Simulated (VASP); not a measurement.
# TeRu (Imm2) in VASP: further runs

TeRu is run at these levels: r2SCAN; tasks: single point.

All numbers are computed with VASP 6.6.1; they aren't measurements. Logs are shortened: lines on timing, memory, paths and dates and some standing lists are left out, and cuts for length are marked.

**1. The cell of the first run**

Symmetry: Imm2, No. 44, orthorhombic system. The conventional cell has a = 4.137 Å, b = 4.137 Å, c = 5.851 Å, α = 90.00°, β = 90.00°, γ = 90.00°. Within 3.3 Å of Ru (site symmetry mm2) lie 4 Te at 2.52 to 2.55 Å. Te (site symmetry mm2) has 4 Ru at 2.52 to 2.55 Å within 3.3 Å.

**2. Single point, r2SCAN (atom 1 (Ru) moved 0.02 Å along z)**

Contents of POSCAR:

```
TeRu
1.0
    0.0000000000      2.9254422799      2.9254422799
    2.9254422799      0.0000000000      2.9254422799
    2.9254422799      2.9254422799      0.0000000000
Ru Te
1 1
Direct
    0.0034182866      0.0034182866     -0.0034182866
    0.2500000000      0.2500000000      0.2500000000
```

Contents of INCAR.step1:

```
PREC = Accurate
ENCUT = 520
ISMEAR = 0
SIGMA = 0.05
LREAL = False
LASPH = True
NELM = 100
NBANDS = 17
GGA = PE
ALGO = Normal
EDIFF = 1E-4
LWAVE = True
LCHARG = False
```

Contents of INCAR.step2:

```
PREC = Accurate
ENCUT = 520
EDIFF = 1E-6
ISMEAR = 0
SIGMA = 0.05
LREAL = False
LASPH = True
NELM = 100
ALGO = Normal
ISIF = 2
LWAVE = False
LCHARG = False
METAGGA = R2SCAN
LMIXTAU = True
NBANDS = 17
ISTART = 1
```

Contents of KPOINTS:

```
Automatic mesh
0
Gamma
  10 10 10
```

Potentials or basis: VASP PAW PBE potentials, release 64 (Ru_pv, Te).

Launch:

```console
$ cat potpaw_PBE.64/Ru_pv/POTCAR potpaw_PBE.64/Te/POTCAR > POTCAR
$ cp INCAR.step1 INCAR
$ mpirun -np 1 vasp_std > vasp.out
$ cp INCAR.step2 INCAR
$ mpirun -np 1 vasp_std > vasp.out
```

OUTCAR:

```text
PREC = Accurate
   ENCUT = 520
   EDIFF = 1E-6
   ISMEAR = 0
   LREAL = False
   LASPH = True
   NELM = 100
   ISIF = 2
   METAGGA = R2SCAN
   ISTART = 1

 ion  position               nearest neighbor table
   1  0.003  0.003  0.997-   2 2.52   2 2.52   2 2.55   2 2.55
   2  0.250  0.250  0.250-   1 2.52   1 2.52   1 2.55   1 2.55

  LATTYP: Found a face centered cubic cell.
 ALAT       =     5.8508845598

  Lattice vectors:

 A1 = (   0.0000000000,   2.9254422799,   2.9254422799)
 A2 = (   2.9254422799,   0.0000000000,   2.9254422799)
 A3 = (   2.9254422799,   2.9254422799,   0.0000000000)

Analysis of symmetry for initial positions (statically):
=====================================================================
 Subroutine PRICEL returns:
 Original cell was already a primitive cell.

 Routine SETGRP: Setting up the symmetry group for a
 face centered cubic supercell.

 Subroutine GETGRP returns: Found  4 space group operations
 (whereof  4 operations were pure point group operations)
 out of a pool of 48 trial point group operations.

The static configuration has the point symmetry C_2v.

Analysis of symmetry for dynamics (positions and initial velocities):
=====================================================================
 Subroutine PRICEL returns:
 Original cell was already a primitive cell.

 Routine SETGRP: Setting up the symmetry group for a
 face centered cubic supercell.

 Subroutine GETGRP returns: Found  4 space group operations
 (whereof  4 operations were pure point group operations)
 out of a pool of 48 trial point group operations.

The dynamic configuration has the point symmetry C_2v.

 Subroutine INISYM returns: Found  4 space group operations
 (whereof  4 operations are pure point group operations),
 and found     1 'primitive' translations

----------------------------------------------------------------------------------------

                                     Primitive cell

  volume of cell :      50.0731

  direct lattice vectors                    reciprocal lattice vectors
     0.000000000  2.925442280  2.925442280    -0.170914328  0.170914328  0.170914328
     2.925442280  0.000000000  2.925442280     0.170914328 -0.170914328  0.170914328
     2.925442280  2.925442280  0.000000000     0.170914328  0.170914328 -0.170914328

  length of vectors
     4.137200148  4.137200148  4.137200148     0.296032299  0.296032299  0.296032299

  position of ions in fractional coordinates (direct lattice)
     0.003418287  0.003418287  0.996581713
     0.250000000  0.250000000  0.250000000

  ion indices of the primitive-cell ions
   primitive index   ion index
                 1           1
                 2           2

----------------------------------------------------------------------------------------

 KPOINTS: Automatic mesh

Automatic generation of k-mesh.
 Grid dimensions read from file:
 generate k-points for:   10   10   10

 Generating k-lattice:

  Cartesian coordinates                     Fractional coordinates (reciprocal lattice)
    -0.017091433  0.017091433  0.017091433     0.100000000  0.000000000  0.000000000
     0.017091433 -0.017091433  0.017091433     0.000000000  0.100000000  0.000000000
     0.017091433  0.017091433 -0.017091433     0.000000000  0.000000000  0.100000000

  Length of vectors
     0.029603230  0.029603230  0.029603230

  Shift w.r.t. Gamma in fractional coordinates (k-lattice)
     0.000000000  0.000000000  0.000000000

 Subroutine IBZKPT returns following result:
 ===========================================

 Found    171 irreducible k-points:

 Following reciprocal coordinates:
            Coordinates               Weight
  0.000000  0.000000  0.000000      1.000000
  0.100000  0.000000  0.000000      4.000000
  0.000000  0.000000  0.100000      4.000000
  0.200000  0.000000  0.000000      4.000000
  0.000000  0.000000  0.200000      4.000000
  0.300000  0.000000  0.000000      4.000000
[... 16 lines left out ...]
  0.000000  0.400000  0.100000      8.000000
  0.100000  0.000000  0.400000      8.000000
 [... further k-points ...]
   k-points           NKPTS =    171   k-points in BZ     NKDIM =    171   number of bands    NBANDS=     17
   number of dos      NEDOS =    301   number of ions     NIONS =      2
   total plane-waves  NPLWV =  32768
   dimension x,y,z NGX =    32 NGY =   32 NGZ =   32
   dimension x,y,z NGXF=    64 NGYF=   64 NGZF=   64
   ions per type =               1   1
   NGX,Y,Z   is equivalent  to a cutoff of  12.86, 12.86, 12.86 a.u.
   NGXF,Y,Z  is equivalent  to a cutoff of  25.72, 25.72, 25.72 a.u.
 SYSTEM =  unknown system
   PREC   = accura    normal or accurate (medium, high low for compatibility)
   ISTART =      1    job   : 0-new  1-cont  2-samecut
   ICHARG =      0    charge: 1-file 2-atom 10-const
   ISPIN  =      1    spin polarized calculation?
   LNONCOLLINEAR =      F non collinear calculations
   LSORBIT =      F    spin-orbit coupling
   LASPH  =      T    aspherical Exc in radial PAW
   ENCUT  =  520.0 eV  38.22 Ry    6.18 a.u.   7.69  7.69  7.69*2*pi/ulx,y,z
   NELM   =    100;   NELMIN=  2; NELMDL=  0     # of ELM steps
   EDIFF  = 0.1E-05   stopping-criterion for ELM
   LREAL  =      F    real-space projection
   EDIFFG = 0.1E-04   stopping-criterion for IOM
   NSW    =      0    number of steps for IOM
   IBRION =     -1    ionic relax: 0-MD 1-quasi-New 2-CG
   NFREE  =      0    steps in history (QN), initial steepest desc. (CG)
   ISIF   =      2    stress and relaxation
   ISYM   =      2    0-nonsym 1-usesym 2-fastsym
   POTIM  = 0.5000    time-step for ionic-motion
   TEBEG  =    0.0;   TEEND  =   0.0 temperature during run
   PSTRESS=    0.0 pullay stress
   NELECT =      20.0000    total number of electrons
   NUPDOWN=      -1.0000    fix difference up-down
   EMIN   =  10.00;   EMAX   =-10.00  energy-range for DOS
   EFERMI =   0.00;   METHOD = LEGACY
   ISMEAR =     0;   SIGMA  =   0.05  broadening in eV -4-tet -1-fermi 0-gaus
   EFERMI_NEDOS =   21; number of points for ismear=-14 and -15
   IALGO  =     38    algorithm
   IMIX   =      4    mixing-type and parameters
     AMIX     =   0.40;   BMIX     =  1.00
     AMIX_MAG =   1.60;   BMIX_MAG =  1.00
  volume/ion in A,a.u.               =      25.04       168.96
  Fermi-wavevector in a.u.,A,eV,Ry     =   1.205637  2.278324 19.776898  1.453561
  Thomas-Fermi vector in A             =   2.341328
   LORBIT       =      0    0 simple, 1 ext, 2 COOP (PROOUT), +10 PAW based schemes
   METAGGA = R2SCAN    functional components
   LHFCALC =     F    Hartree Fock is set to
   AEXX    =    0.0000 exact exchange contribution
   IVDW    =     0    specifies the selected vdW correction
   LEPSILON=     F    determine dielectric tensor
   LRPA    =     F    only Hartree local field effects (RPA)
 non-spin polarized calculation
 Gauss-broadening in eV      SIGMA  =   0.05
  energy-cutoff  :      520.00
  volume of cell :       50.07
 maximum number of plane-waves:      1365
   NGX = 15   NGY = 15   NGZ = 15

 number of electron      20.0000000 magnetization

 Free energy of the ion-electron system (eV)
  ---------------------------------------------------
  ext. energy  EPLUGINS =         0.00000000
  ---------------------------------------------------
  free energy    TOTEN  =       -50.28167237 eV

  energy without entropy =      -50.27987921  energy(sigma->0) =      -50.28077579

 E-fermi :   7.1385     XC(G=0): -10.8124

 val. band max:        7.1220666830   @ k =   0.4000   0.4000   0.0000
 cond. band min:       7.1432291533   @ k =   0.2000   0.1000   0.4000
 fundamental gap:      0.0211624704
 Fermi energy:         7.1384925492

 k-point     1 :       0.0000    0.0000    0.0000
  band No.  band energies     occupation
      1     -36.4799      2.00000
      2     -36.4663      2.00000
      3     -36.4537      2.00000
      4      -6.2262      2.00000
      5       2.5556      2.00000
      6       2.5862      2.00000
[... 9 lines left out ...]
     16      13.9114      0.00000
     17      17.2720      0.00000

 k-point     2 :       0.1000    0.0000    0.0000
  band No.  band energies     occupation
      1     -36.4801      2.00000
      2     -36.4671      2.00000
      3     -36.4548      2.00000
      4      -6.1472      2.00000
      5       2.4948      2.00000
      6       2.5935      2.00000
[... 9 lines left out ...]
     16      14.1084      0.00000
     17      17.2872      0.00000

 k-point     3 :       0.0000    0.0000    0.1000
  band No.  band energies     occupation
      1     -36.4812      2.00000
      2     -36.4671      2.00000
      3     -36.4540      2.00000
      4      -6.1464      2.00000
      5       2.4559      2.00000
      6       2.6183      2.00000
[... 9 lines left out ...]
     16      14.1126      0.00000
     17      17.2941      0.00000

 k-point     4 :       0.2000    0.0000    0.0000
  band No.  band energies     occupation
      1     -36.4808      2.00000
      2     -36.4695      2.00000
      3     -36.4575      2.00000
      4      -5.9310      2.00000
      5       2.2308      2.00000
      6       2.6878      2.00000
[... 9 lines left out ...]
     16      14.5616      0.00000
     17      17.2797      0.00000

 k-point     5 :       0.0000    0.0000    0.2000
  band No.  band energies     occupation
      1     -36.4848      2.00000
      2     -36.4687      2.00000
      3     -36.4547      2.00000
      4      -5.9280      2.00000
      5       2.1989      2.00000
      6       2.7200      2.00000
[... 9 lines left out ...]
     16      14.5630      0.00000
     17      17.2797      0.00000

 k-point     6 :       0.3000    0.0000    0.0000
  band No.  band energies     occupation
      1     -36.4817      2.00000
      2     -36.4734      2.00000
      3     -36.4600      2.00000
      4      -5.6427      2.00000
      5       1.9475      2.00000
      6       2.7905      2.00000
[... 9 lines left out ...]
     16      14.9435      0.00000
     17      17.2731      0.00000

 k-point     7 :       0.0000    0.0000    0.3000
  band No.  band energies     occupation
      1     -36.4898      2.00000
      2     -36.4703      2.00000
      3     -36.4555      2.00000
      4      -5.6365      2.00000
      5       1.9249      2.00000
      6       2.8331      2.00000
[... 9 lines left out ...]
     16      14.9842      0.00000
     17      17.2734      0.00000

 k-point     8 :       0.4000    0.0000    0.0000
  band No.  band energies     occupation
      1     -36.4825      2.00000
      2     -36.4769      2.00000
      3     -36.4616      2.00000
      4      -5.3887      2.00000
      5       1.7493      2.00000
      6       2.8545      2.00000
[... 9 lines left out ...]
     16      15.8209      0.00000
     17      17.2740      0.00000
[... 203 lines left out ...]
      1     -36.4825      2.00000
      2     -36.4713      2.00000
      3     -36.4604      2.00000
      4      -5.6837      2.00000
      5       1.9950      2.00000
      6       2.7667      2.00000
[... 9 lines left out ...]
     16      15.2909      0.00000
     17      17.7183      0.00000

 k-point    20 :       0.1000    0.0000    0.3000
  band No.  band energies     occupation
      1     -36.4888      2.00000
      2     -36.4699      2.00000
      3     -36.4560      2.00000
      4      -5.6785      2.00000
      5       1.9736      2.00000
      6       2.8129      2.00000
[... 9 lines left out ...]
     16      15.3026      0.00000
     17      17.7272      0.00000

 k-point    21 :       0.1000    0.1000   -0.2000
  band No.  band energies     occupation
      1     -36.4870      2.00000
      2     -36.4716      2.00000
      3     -36.4560      2.00000
      4      -5.6795      2.00000
      5       1.9776      2.00000
      6       2.7833      2.00000
[... 9 lines left out ...]
     16      15.2676      0.00000
     17      17.7399      0.00000

 k-point    22 :       0.4000    0.1000    0.0000
  band No.  band energies     occupation
      1     -36.4829      2.00000
      2     -36.4771      2.00000
      3     -36.4606      2.00000
      4      -5.4140      2.00000
      5       1.8192      2.00000
      6       2.8131      2.00000
[... 9 lines left out ...]
     16      15.7411      0.00000
     17      17.4666      0.00000

 k-point    23 :       0.0000    0.4000    0.1000
  band No.  band energies     occupation
      1     -36.4835      2.00000
      2     -36.4750      2.00000
      3     -36.4621      2.00000
      4      -5.4146      2.00000
      5       1.8208      2.00000
      6       2.7984      2.00000
[... 9 lines left out ...]
     16      15.7226      0.00000
     17      17.4405      0.00000

 k-point    24 :       0.1000    0.0000    0.4000
  band No.  band energies     occupation
      1     -36.4931      2.00000
      2     -36.4713      2.00000
      3     -36.4568      2.00000
      4      -5.4066      2.00000
      5       1.8066      2.00000
      6       2.8476      2.00000
[... 9 lines left out ...]
     16      15.7639      0.00000
     17      17.4571      0.00000

 [... further k-points ...]

------------------------ aborting loop because EDIFF is reached ----------------------------------------

  FORCE on cell =-STRESS in cart. coord.  units (eV):
  Direction    XX          YY          ZZ          XY          YZ          ZX
  --------------------------------------------------------------------------------------
  -------------------------------------------------------------------------------------
  Total       -0.0373866     -0.0373866     -0.0482710      0.2830849      0.0000000      0.0000000
  in kB       -1.1962491     -1.1962491     -1.5445147      9.0577992      0.0000000      0.0000000
  external PRESSURE =      -1.3123376 kB  Pullay stress =       0.0000000 kB

 VOLUME and BASIS-vectors are now :
 -----------------------------------------------------------------------------
  energy-cutoff  :      520.00
  volume of cell :       50.07
      direct lattice vectors                 reciprocal lattice vectors
     0.000000000  2.925442280  2.925442280    -0.170914328  0.170914328  0.170914328
     2.925442280  0.000000000  2.925442280     0.170914328 -0.170914328  0.170914328
     2.925442280  2.925442280  0.000000000     0.170914328  0.170914328 -0.170914328

 POSITION                                       TOTAL-FORCE (eV/Angst)
 -----------------------------------------------------------------------------------
      2.92544      2.92544      0.02000        -0.000000     -0.000000     -0.256448
      1.46272      1.46272      1.46272         0.000000      0.000000      0.256448
 -----------------------------------------------------------------------------------
    total drift:                               -0.000000     -0.000000      0.000155

  FREE ENERGIE OF THE ION-ELECTRON SYSTEM (eV)
  ---------------------------------------------------
  free  energy   TOTEN  =       -50.2816723650 eV

  energy  without entropy=      -50.2798792146  energy(sigma->0) =      -50.28077579
```

Run time: 4.1 min. Hardware: 1 thread of Intel Xeon Platinum 8488C (Sapphire Rapids), shared host; peak memory 0.29 GiB.

Results:

| Quantity | Value |
| --- | --- |
| Free energy | -50.2817 eV |
| Pressure | -0.1 GPa |
| Largest force | 0.256 eV/Å |
| Band gap on the k mesh | zero (bands 10 and 11 overlap by 3.85 eV) |

Forces in eV/Å, atoms in the order of the input:
```
Ru   0.000  0.000 -0.256
Te   0.000  0.000  0.256
```

Stress tensor (GPa, compression positive):
```
-0.12  0.91  0.00
 0.91 -0.12  0.00
 0.00  0.00 -0.15
```

Levels at points of the mesh, in eV from the Fermi level:
```tsv
k point	band 6	band 7	band 8	band 9	band 10	band 11	band 12	band 13	band 14	band 15
(0.00, 0.00, 0.00)	-4.55	-4.52	-1.67	-1.67	3.46	3.84	3.91	3.95	6.74	6.76
(0.50, 0.00, 0.00)	-4.27	-4.26	-1.51	-1.47	-1.11	1.83	1.88	4.53	7.79	7.87
(0.00, 0.00, 0.50)	-4.22	-4.21	-1.52	-1.49	-1.17	1.75	1.81	4.56	7.80	7.88
(0.50, 0.50, 0.00)	-3.58	-3.50	-1.84	-1.31	-0.98	-0.39	-0.32	5.19	5.82	10.14
(0.00, 0.50, 0.50)	-3.54	-3.54	-1.84	-1.31	-0.98	-0.36	-0.35	5.19	5.82	10.14
```

Caveat: the cell differs from its parent crystal (atom 1 (Ru) moved 0.02 Å along z); the PAW data sets were made with another functional, which shifts forces and pressure a little; spin-orbit coupling is left out, which moves the levels of the heavy elements.

(Continued in part 2 of 2.)

The gap in the log of VASP goes by the Fermi energy; the results here count the filled bands.